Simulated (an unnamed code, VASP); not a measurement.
## ZrSe2: VASP beside the unnamed code

```
Se Zr
1.0
     3.65756    0.00000    0.00000
    -1.82878    3.16754    0.00000
     0.00000    0.00000   24.06000
Se Zr
2 1
Cartesian
  0.0000 2.1117 13.2697
  1.8288 1.0558 16.4608
  0.0000 0.0000 14.8663
```

Alike in both runs: task single point; functional LDA; k mesh 12 × 12 × 1; occupations gaussian, width 0.04 eV; no spin polarisation.

```csv
,VASP,unnamed code
version,VASP 6.6.1,unnamed code
potentials or method,"VASP PAW LDA potentials, release 64 (Se, Zr_sv), cutoff 400 eV","scalar-relativistic, plane waves, PAW"
valence electrons in the cell,24,44
```

|  | VASP | unnamed code | unnamed code less VASP |
| --- | --- | --- | --- |
| gap on the k mesh at the Fermi level (eV) | 0.06 | 0.07 | +0.006 |
| least direct gap on the mesh (eV) | 0.96 | 0.97 | +0.012 |
| rms of the force components (eV/Å) | 0.008 | 0.017 | +0.0088 |

The unnamed code warns that its potentials were made for another functional, while VASP's fit it. LDA's correlation is that of Perdew and Zunger in VASP and of Perdew and Wang (1992) in the unnamed code. VASP's potentials hold 24 valence electrons a cell and the unnamed code's 44, so a difference there can come from the potentials and not from the codes. The unnamed code's warnings: xc potential rough in thin density.

Cost of the runs:

- unnamed code: 11 s of wall time on 2 threads of an Intel Xeon Platinum 8259CL (Skylake/Cascade Lake), started by `dft run input.yaml --threads 2 --pin off --max-ram 5120MiB --backend cpu --events-out ev --progress --plain --runs-dir out`.

Each run was timed once on a host shared with other jobs, which can slow it. A time includes anything else that the run computed. The unnamed code was a development build. These times show the scale of the cost.
